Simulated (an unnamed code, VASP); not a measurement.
## ZnSiP2 in VASP and in the unnamed code

INCAR

```
PREC = Accurate
ENCUT = 500
EDIFF = 1E-6
ISMEAR = -1
SIGMA = 0.05
LREAL = False
LASPH = True
NELM = 120
ALGO = Normal
ISIF = 2
LWAVE = False
LCHARG = False
GGA = PS
NBANDS = 36
GGA_COMPAT = False
```

Contents of KPOINTS:

```
regular mesh
0
Gamma
  7 7 7
```

POSCAR

```
ZnSiP2
1.0
   -2.6318571686      2.6318571686      5.1232653551
    2.6318571686     -2.6318571686      5.1232653551
    2.6318571686      2.6318571686     -5.1232653551
Zn P Si
2 4 2
Direct
    0.7500000000      0.2500000000      0.5000000000
    0.0000000000      0.0000000000      0.0000000000
    0.1423012000      0.6250000000      0.0173012000
    0.6076988000      0.1250000000      0.9826988000
    0.8750000000      0.8576988000      0.4826988000
    0.3750000000      0.3923012000      0.5173012000
    0.2500000000      0.7500000000      0.5000000000
    0.5000000000      0.5000000000      0.0000000000
```

File input.yaml:

```yaml
crystal:
  lattice:
    - [-2.6318571686, 2.6318571686, 5.1232653551]
    - [2.6318571686, -2.6318571686, 5.1232653551]
    - [2.6318571686, 2.6318571686, -5.1232653551]
  atoms:
    - { symbol: Zn, position: [0.75, 0.25, 0.5] }
    - { symbol: Zn, position: [0.0, 0.0, 0.0] }
    - { symbol: P, position: [0.1423012, 0.625, 0.0173012] }
    - { symbol: P, position: [0.6076988, 0.125, 0.9826988] }
    - { symbol: P, position: [0.875, 0.8576988, 0.4826988] }
    - { symbol: P, position: [0.375, 0.3923012, 0.5173012] }
    - { symbol: Si, position: [0.25, 0.75, 0.5] }
    - { symbol: Si, position: [0.5, 0.5, 0.0] }
kpoints:
  mp_grid: { grid: [7, 7, 7] }
scf:
  occupations: { method: fermi_dirac, width: 0.05 }
hamiltonian:
  xc: pbesol
  pseudopotentials: { kind: all_electron, lapw: { basis_error: 0.001 } }
output:
  forces: true
  stress: true
  eigenvalues: true
```

Change from the starting cell: volume scaled by 0.94.

Alike in both runs: task single point; functional PBEsol; k mesh 7 × 7 × 7; occupations fermi-dirac, width 0.05 eV; no spin polarisation.

|  | VASP | unnamed code |
| --- | --- | --- |
| version | VASP 6.6.1 | unnamed code |
| potentials or method | VASP PAW PBE potentials, release 64 (Zn, P, Si), cutoff 500 eV | all-electron LAPW, scalar-relativistic |

```csv
,VASP,unnamed code,unnamed code less VASP
gap on the k mesh at the Fermi level (eV),1.06,1.06,+0.001
least direct gap on the mesh (eV),1.06,1.06,+0.001
pressure (GPa),5.9,5.7,-0.20
rms of the force components (eV/Å),0.125,0.133,+0.0072
```

VASP's potentials were made for PBE, not for PBEsol. Atom by atom the forces differ by 0.007 eV/Å (rms over components). The unnamed code ran all-electron here, and VASP with PAW potentials.

How long it took:

|  | VASP | unnamed code |
| --- | --- | --- |
| wall time | not given | 64 s |
| run on | 1 core | 4 threads |
| processor | Intel Xeon Platinum 8259CL (Skylake/Cascade Lake) | Intel Xeon Platinum 8375C (Ice Lake) |
| launch command | `mpirun -np 1 vasp_std > vasp.out` | `dft run input.yaml --threads 4 --pin off --max-ram 12288MiB --backend cpu --events-out ev --progress --plain --runs-dir out` |

Each time is that of a single run on a shared host, so it is rough. A run may also have computed things that aren't shown. The unnamed code was a development build. These times show the scale of the cost.
